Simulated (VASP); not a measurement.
# Co (Fm-3m) in VASP: notebook

Runs on Co. Level: PBE. Tasks: single point.

Everything below comes from runs of VASP 6.6.1. Logs are shortened: lines on timing, memory, paths and dates and some standing lists are left out, and cuts for length are marked.

**1. The cell of the first run**

The structure is cubic, space group Fm-3m (No. 225). The conventional cell has a = 3.590 Å, b = 3.590 Å, c = 3.590 Å, α = 90.00°, β = 90.00°, γ = 90.00°. Within 3.4 Å of Co (site symmetry m-3m) lie 12 Co at 2.54 Å.

This isn't the form of Co at room conditions, which is hcp.

**2. Single point, PBE**

INCAR

```
SYSTEM = Co
PREC = Accurate
ENCUT = 520
EDIFF = 1E-6
ISMEAR = 0
SIGMA = 0.05
LREAL = .False.
LASPH = .True.
NELM = 80
ALGO = Normal
ISIF = 2
LWAVE = .False.
LCHARG = .False.
GGA = PE
ISYM = 0
NBANDS = 16
```

KPOINTS

```
Automatic mesh
0
Gamma
  7 12 10
  0 0 0
```

POSCAR

```
Co
1.0
   -1.7950000000     -3.5900000000     -1.7950000000
   -1.7950000000      0.0000000000     -1.7950000000
    1.7950000000      0.0000000000     -1.7950000000
Co
2
Direct
    0.0000000000      0.0000000000      0.0000000000
    0.5000000000      0.0000000000      0.5000000000
```

Potentials or basis: VASP PAW PBE potentials, release 64 (Co).

Launch:

```console
$ cat potpaw_PBE.64/Co/POTCAR > POTCAR
$ mpirun -np 1 vasp_std > vasp.out
```

OUTCAR:

```text
SYSTEM = Co
   PREC = Accurate
   ENCUT = 520
   EDIFF = 1E-6
   ISMEAR = 0
   LREAL = .False.
   LASPH = .True.
   NELM = 80
   ISIF = 2
   GGA = PE
   ISYM = 0

 ion  position               nearest neighbor table
   1  0.000  0.000  0.000-   2 2.54   2 2.54   2 2.54   2 2.54   2 2.54   2 2.54   2 2.54   2 2.54

   2  0.500  0.000  0.500-   1 2.54   1 2.54   1 2.54   1 2.54   1 2.54   1 2.54   1 2.54   1 2.54

IMPORTANT INFORMATION: All symmetrisations will be switched off!
NOSYMM: (Re-)initialisation of all symmetry stuff for point group C_1.

----------------------------------------------------------------------------------------

                                     Primitive cell

  volume of cell :      23.1341

  direct lattice vectors                    reciprocal lattice vectors
    -1.795000000 -3.590000000 -1.795000000     0.000000000 -0.278551532  0.000000000
    -1.795000000  0.000000000 -1.795000000    -0.278551532  0.278551532 -0.278551532
     1.795000000  0.000000000 -1.795000000     0.278551532  0.000000000 -0.278551532

  length of vectors
     4.396834088  2.538513344  2.538513344     0.278551532  0.482465406  0.393931354

  position of ions in fractional coordinates (direct lattice)
     0.000000000  0.000000000  0.000000000
     0.500000000  0.000000000  0.500000000

  ion indices of the primitive-cell ions
   primitive index   ion index
                 1           1
                 2           2

----------------------------------------------------------------------------------------

 KPOINTS: Automatic mesh

Automatic generation of k-mesh.
 Grid dimensions read from file:
 generate k-points for:    7   12   10

 Generating k-lattice:

  Cartesian coordinates                     Fractional coordinates (reciprocal lattice)
     0.000000000 -0.039793076  0.000000000     0.142857143  0.000000000  0.000000000
    -0.023212628  0.023212628 -0.023212628     0.000000000  0.083333333  0.000000000
     0.027855153  0.000000000 -0.027855153     0.000000000  0.000000000  0.100000000

  Length of vectors
     0.039793076  0.040205451  0.039393135

  Shift w.r.t. Gamma in fractional coordinates (k-lattice)
     0.000000000  0.000000000  0.000000000

 -----------------------------------------------------------------------------
|                                                                             |
|           W    W    AA    RRRRR   N    N  II  N    N   GGGG   !!!           |
|           W    W   A  A   R    R  NN   N  II  NN   N  G    G  !!!           |
|           W    W  A    A  R    R  N N  N  II  N N  N  G       !!!           |
|           W WW W  AAAAAA  RRRRR   N  N N  II  N  N N  G  GGG   !            |
|           WW  WW  A    A  R   R   N   NN  II  N   NN  G    G                |
|           W    W  A    A  R    R  N    N  II  N    N   GGGG   !!!           |
|                                                                             |
|     Your reciprocal lattice and k-lattice belong to different lattice       |
|     classes:                                                                |
|                                                                             |
|        The reciprocal lattice is simple tetragonal,                         |
|        whereas your k-lattice is simple monoclinic.                         |
|                                                                             |
|     Results are often still useful ...                                      |
|                                                                             |
 -----------------------------------------------------------------------------

 WARNING: IBZKPT: internal override: KBLOWUP is changed to .FALSE.
      ... skipping the blow-up phase ...

 Subroutine IBZKPT returns following result:
 ===========================================

 Found    422 irreducible k-points:

 Following reciprocal coordinates:
            Coordinates               Weight
  0.000000  0.000000  0.000000      1.000000
  0.142857  0.000000  0.000000      2.000000
  0.285714  0.000000  0.000000      2.000000
  0.428571  0.000000  0.000000      2.000000
  0.000000  0.083333  0.000000      2.000000
  0.142857  0.083333  0.000000      2.000000
[... 16 lines left out ...]
 -0.428571  0.250000  0.000000      2.000000
 -0.285714  0.250000  0.000000      2.000000
 [... further k-points ...]
   k-points           NKPTS =    422   k-points in BZ     NKDIM =    422   number of bands    NBANDS=     16
   number of dos      NEDOS =    301   number of ions     NIONS =      2
   total plane-waves  NPLWV =  14400
   dimension x,y,z NGX =    36 NGY =   20 NGZ =   20
   dimension x,y,z NGXF=    72 NGYF=   40 NGZF=   40
   ions per type =               2
   NGX,Y,Z   is equivalent  to a cutoff of  13.61, 13.10, 13.10 a.u.
   NGXF,Y,Z  is equivalent  to a cutoff of  27.22, 26.20, 26.20 a.u.
 SYSTEM =  Co
   PREC   = accura    normal or accurate (medium, high low for compatibility)
   ISTART =      0    job   : 0-new  1-cont  2-samecut
   ICHARG =      2    charge: 1-file 2-atom 10-const
   ISPIN  =      1    spin polarized calculation?
   LNONCOLLINEAR =      F non collinear calculations
   LSORBIT =      F    spin-orbit coupling
   LASPH  =      T    aspherical Exc in radial PAW
   ENCUT  =  520.0 eV  38.22 Ry    6.18 a.u.   8.18  4.72  4.72*2*pi/ulx,y,z
   NELM   =     80;   NELMIN=  2; NELMDL= -5     # of ELM steps
   EDIFF  = 0.1E-05   stopping-criterion for ELM
   LREAL  =      F    real-space projection
   EDIFFG = 0.1E-04   stopping-criterion for IOM
   NSW    =      0    number of steps for IOM
   IBRION =     -1    ionic relax: 0-MD 1-quasi-New 2-CG
   NFREE  =      0    steps in history (QN), initial steepest desc. (CG)
   ISIF   =      2    stress and relaxation
   ISYM   =      0    0-nonsym 1-usesym 2-fastsym
   POTIM  = 0.5000    time-step for ionic-motion
   TEBEG  =    0.0;   TEEND  =   0.0 temperature during run
   PSTRESS=    0.0 pullay stress
   NELECT =      18.0000    total number of electrons
   NUPDOWN=      -1.0000    fix difference up-down
   EMIN   =  10.00;   EMAX   =-10.00  energy-range for DOS
   EFERMI =   0.00;   METHOD = LEGACY
   ISMEAR =     0;   SIGMA  =   0.05  broadening in eV -4-tet -1-fermi 0-gaus
   EFERMI_NEDOS =   21; number of points for ismear=-14 and -15
   IALGO  =     38    algorithm
   IMIX   =      4    mixing-type and parameters
     AMIX     =   0.40;   BMIX     =  1.00
     AMIX_MAG =   1.60;   BMIX_MAG =  1.00
  volume/ion in A,a.u.               =      11.57        78.06
  Fermi-wavevector in a.u.,A,eV,Ry     =   1.505733  2.845422 30.847550  2.267231
  Thomas-Fermi vector in A             =   2.616543
   LORBIT       =      0    0 simple, 1 ext, 2 COOP (PROOUT), +10 PAW based schemes
   GGA     = PE    functional components
   LHFCALC =     F    Hartree Fock is set to
   AEXX    =    0.0000 exact exchange contribution
   IVDW    =     0    specifies the selected vdW correction
   LEPSILON=     F    determine dielectric tensor
   LRPA    =     F    only Hartree local field effects (RPA)
 non-spin polarized calculation
 Gauss-broadening in eV      SIGMA  =   0.05
  energy-cutoff  :      520.00
  volume of cell :       23.13
 maximum number of plane-waves:       641
 NGX is ok and might be reduce to    36
   NGX = 17   NGY =  9   NGZ =  9

 number of electron      18.0000002 magnetization

 Free energy of the ion-electron system (eV)
  ---------------------------------------------------
  ext. energy  EPLUGINS =         0.00000000
  ---------------------------------------------------
  free energy    TOTEN  =       -13.48013157 eV

  energy without entropy =      -13.47428456  energy(sigma->0) =      -13.47720806

 E-fermi :   9.1775     XC(G=0): -13.0490

 val. band max:        9.1759687171   @ k =   0.1429   0.3333   0.1000
 cond. band min:       9.1777109145   @ k =  -0.2857   0.3333   0.0000
 fundamental gap:      0.0017421974
 Fermi energy:         9.1775207934

 k-point     1 :       0.0000    0.0000    0.0000
  band No.  band energies     occupation
      1       0.8243      2.00000
      2       5.0803      2.00000
      3       5.6567      2.00000
      4       7.5410      2.00000
      5       7.5463      2.00000
      6       7.5467      2.00000
[... 8 lines left out ...]
     15      23.7809      0.00000
     16      28.6691      0.00000

 k-point     2 :       0.1429    0.0000    0.0000
  band No.  band energies     occupation
      1       1.0819      2.00000
      2       5.0899      2.00000
      3       5.7417      2.00000
      4       7.4385      2.00000
      5       7.6238      2.00000
      6       7.6243      2.00000
[... 8 lines left out ...]
     15      24.1893      0.00000
     16      28.7347      0.00000

 k-point     3 :       0.2857    0.0000    0.0000
  band No.  band energies     occupation
      1       1.8300      2.00000
      2       4.9543      2.00000
      3       5.9842      2.00000
      4       7.1566      2.00000
      5       7.8517      2.00000
      6       7.8522      2.00000
[... 8 lines left out ...]
     15      25.3475      0.00000
     16      28.9393      0.00000

 k-point     4 :       0.4286    0.0000    0.0000
  band No.  band energies     occupation
      1       2.9713      2.00000
      2       4.2157      2.00000
      3       6.3456      2.00000
      4       6.7636      2.00000
      5       8.0682      2.00000
      6       8.0924      2.00000
[... 8 lines left out ...]
     15      27.1024      0.00000
     16      29.2890      0.00000
[... 324 lines left out ...]
 k-point    22 :       0.4286    0.2500    0.0000
  band No.  band energies     occupation
      1       2.6723      2.00000
      2       5.7889      2.00000
      3       6.2345      2.00000
      4       7.1571      2.00000
      5       7.6335      2.00000
      6       7.7602      2.00000
[... 8 lines left out ...]
     15      24.7358      0.00000
     16      26.6047      0.00000

 k-point    23 :      -0.4286    0.2500    0.0000
  band No.  band energies     occupation
      1       3.3787      2.00000
      2       5.5029      2.00000
      3       6.5349      2.00000
      4       7.1409      2.00000
      5       7.4319      2.00000
      6       7.7229      2.00000
[... 8 lines left out ...]
     15      25.4995      0.00000
     16      27.7277      0.00000

 k-point    24 :      -0.2857    0.2500    0.0000
  band No.  band energies     occupation
      1       4.3153      2.00000
      2       4.7841      2.00000
      3       6.8817      2.00000
      4       7.0087      2.00000
      5       7.4534      2.00000
      6       7.5488      2.00000
[... 8 lines left out ...]
     15      28.8888      0.00000
     16      29.4105      0.00000

 [... further k-points ...]
[... 5 lines left out ...]
  --------------------------------------------------------------------------------------
  -------------------------------------------------------------------------------------
  Total       -3.3079569     -3.2102006     -3.3079564      0.0166415      0.0166372      0.0145100
  in kB     -229.0957752   -222.3255614   -229.0957393      1.1525206      1.1522221      1.0049023
  external PRESSURE =    -226.8390253 kB  Pullay stress =       0.0000000 kB

 VOLUME and BASIS-vectors are now :
 -----------------------------------------------------------------------------
  energy-cutoff  :      520.00
  volume of cell :       23.13
      direct lattice vectors                 reciprocal lattice vectors
    -1.795000000 -3.590000000 -1.795000000     0.000000000 -0.278551532  0.000000000
    -1.795000000  0.000000000 -1.795000000    -0.278551532  0.278551532 -0.278551532
     1.795000000  0.000000000 -1.795000000     0.278551532  0.000000000 -0.278551532

 POSITION                                       TOTAL-FORCE (eV/Angst)
 -----------------------------------------------------------------------------------
      0.00000      0.00000      0.00000         0.000000      0.000000      0.000000
      0.00000     -1.79500     -1.79500        -0.000000     -0.000000     -0.000000
 -----------------------------------------------------------------------------------
    total drift:                               -0.000000      0.000000     -0.000001

  FREE ENERGIE OF THE ION-ELECTRON SYSTEM (eV)
  ---------------------------------------------------
  free  energy   TOTEN  =       -13.4801315694 eV

  energy  without entropy=      -13.4742845602  energy(sigma->0) =      -13.47720806
```

Run time: 2.8 min. Hardware: 1 thread of Intel Xeon 8259CL, shared host; peak memory 0.25 GiB.

Results:

```yaml
Free_energy: -13.4801 eV
Pressure: -22.7 GPa
Band_gap_on_the_k_mesh: zero (bands 9 and 10 overlap by 1.02 eV)
```

Levels at points of the mesh, in eV from the Fermi level:
| k point | band 5 | band 6 | band 7 | band 8 | band 9 | band 10 | band 11 | band 12 | band 13 | band 14 |
| --- | --- | --- | --- | --- | --- | --- | --- | --- | --- | --- |
| (0.00, 0.00, 0.00) | -1.63 | -1.63 | -0.50 | -0.49 | 0.25 | 0.46 | 0.46 | 2.68 | 9.61 | 14.60 |
| (0.00, 0.50, 0.00) | -1.68 | -1.68 | 0.02 | 0.02 | 0.27 | 0.27 | 0.27 | 0.27 | 6.29 | 6.29 |
| (0.00, 0.00, 0.50) | -2.08 | -2.08 | -0.97 | -0.97 | -0.52 | -0.52 | 1.73 | 1.73 | 11.67 | 11.67 |
| (0.00, 0.50, 0.50) | -2.36 | -2.36 | -0.58 | -0.58 | 0.46 | 0.46 | 8.00 | 8.00 | 8.00 | 8.00 |

Caveat: the cell stands under tension; the run has no spin polarisation.

**3. Single point, PBE, collinear spin, ferromagnetic start**

INCAR

```
ALGO     = Normal         # electronic algorithm
EDIFF    = 1E-6           # SCF threshold, eV
ENCUT    = 520            # plane-wave cutoff, eV
GGA      = PE             # functional
ISIF     = 2              # what is computed and relaxed
ISMEAR   = 0              # smearing method
ISPIN    = 2              # spin polarisation
ISYM     = 0            
LASPH    = T              # aspherical terms in the spheres
LCHARG   = F              # write CHGCAR
LMAXMIX  = 4              # l up to which the mixer works
LORBIT   = 11             # projections on sites
LREAL    = F              # projectors in reciprocal space
LWAVE    = F              # write WAVECAR
MAGMOM   = 3 3            # initial moments
NBANDS   = 20             # bands
NELM     = 150            # most SCF steps
PREC     = Accurate       # precision mode
SIGMA    = 0.05           # smearing width, eV
```

KPOINTS

```
k-points
0
Gamma
  7 12 10
```

POSCAR is that of step 2.

Potentials or basis: VASP PAW PBE potentials, release 64 (Co).

Launch:

```console
$ cat potpaw_PBE.64/Co/POTCAR > POTCAR
$ mpirun -np 1 vasp_std > vasp.out
```

Wall time 6.4 min (1 thread of Intel Xeon 8259CL, shared host); peak memory 0.37 GiB.

It converged, with:

```
Free energy                                           : -13.9900 eV
Pressure                                              : -10.8 GPa
Net moment                                            : 3.41 μB per cell
Site moments                                          : Co +1.74 μB
Valence electrons inside the program's atomic spheres : Co 8.15
```

Stress tensor (GPa, compression positive):
```
-10.67  -0.23   0.13
 -0.23 -11.04  -0.23
  0.13  -0.23 -10.67
```

Levels at points of the mesh, in eV from the Fermi level:
Spin up:
| k point | band 7 | band 8 | band 9 | band 10 | band 11 | band 12 | band 13 | band 14 | band 15 | band 16 |
| --- | --- | --- | --- | --- | --- | --- | --- | --- | --- | --- |
| (0.00, 0.00, 0.00) | -1.77 | -1.77 | -1.06 | -0.68 | -0.68 | 2.39 | 8.89 | 14.22 | 14.22 | 19.05 |
| (0.00, 0.50, 0.00) | -0.93 | -0.93 | -0.93 | -0.93 | -0.26 | -0.26 | 5.55 | 5.55 | 21.07 | 21.07 |
| (0.00, 0.00, 0.50) | -2.19 | -2.19 | -1.61 | -1.61 | 0.77 | 0.77 | 11.16 | 11.16 | 12.45 | 12.45 |
| (0.00, 0.50, 0.50) | -1.82 | -1.82 | -0.68 | -0.68 | 7.50 | 7.50 | 7.50 | 7.50 | 9.55 | 9.55 |
Spin down:
| k point | band 5 | band 6 | band 7 | band 8 | band 9 | band 10 | band 11 | band 12 |
| --- | --- | --- | --- | --- | --- | --- | --- | --- |
| (0.00, 0.00, 0.00) | -1.04 | -1.04 | 0.32 | 0.32 | 1.12 | 1.18 | 1.19 | 2.38 |
| (0.00, 0.50, 0.00) | -1.03 | -1.03 | -0.32 | -0.32 | 1.04 | 1.05 | 1.05 | 1.05 |
| (0.00, 0.00, 0.50) | -1.52 | -1.52 | -0.21 | -0.21 | 0.14 | 0.14 | 2.29 | 2.29 |
| (0.00, 0.50, 0.50) | -1.96 | -1.96 | 0.18 | 0.18 | 1.19 | 1.19 | 7.99 | 7.99 |

Caveat: the cell stands under tension.
